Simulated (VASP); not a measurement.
Wanted: the native input for a VASP 6.6.1 run.

| Quantity | Value |
| --- | --- |
| Task | single point |
| Functional | PBE |
| Potentials or basis | VASP PAW PBE potentials, release 64 (Sb, S) |
| Cutoff | 520 eV |
| k mesh | 6 × 6 × 6 |
| Occupations | fermi-dirac, width 0.05 eV |
| Spin | no spin polarisation |
| Dipole correction | no |
| Further INCAR settings | ALGO = Fast; EDIFF = 1e-06; NBANDS = 26 |

The structure of SbS2 lies in POSCAR:

```
SbS2
1.0
   -3.0307150000      3.0307150000      5.7975970000
    3.0307150000     -3.0307150000      5.7975970000
    3.0307150000      3.0307150000     -5.7975970000
Sb S
2 4
Direct
    0.0046460000     -0.0037850000      0.0014620000
    0.7555140000      0.2512660000      0.5115730000
    0.6486240000      0.1198730000      0.0211740000
    0.3690240000      0.3430950000      0.4595930000
    0.0981340000      0.6143100000      0.9639930000
    0.8705000000      0.8966280000      0.5138740000
```

This cell differs from its parent crystal: atoms moved at random.

The input as run:

INCAR

```
SYSTEM = SbS2
PREC = Accurate
ENCUT = 520
EDIFF = 1E-6
ISMEAR = -1
SIGMA = 0.05
LREAL = .FALSE.
LASPH = .TRUE.
NELM = 60
ALGO = Fast
ISIF = 2
LWAVE = .FALSE.
LCHARG = .FALSE.
GGA = PE
NBANDS = 26
```

KPOINTS

```
regular mesh
0
G
  6 6 6
  0 0 0
```

Potentials or basis: VASP PAW PBE potentials, release 64 (Sb, S).

The run is started by

```bash
$ cat potpaw_PBE.64/Sb/POTCAR potpaw_PBE.64/S/POTCAR > POTCAR
$ mpirun -np 1 vasp_std > vasp.out
```

Results of the run:

The pressure is 0.4 GPa and the largest force is 0.798 eV/Å. The band gap on the k mesh is zero (bands 17 and 18 overlap by 0.13 eV).

Caveat: the cell differs from its parent crystal (atoms moved at random); spin-orbit coupling is left out, which moves the levels of the heavy elements.

Run time: 15 min on 1 thread of Oxide Virtual Turin-like Processor, on a shared host, peak memory 0.69 GiB.
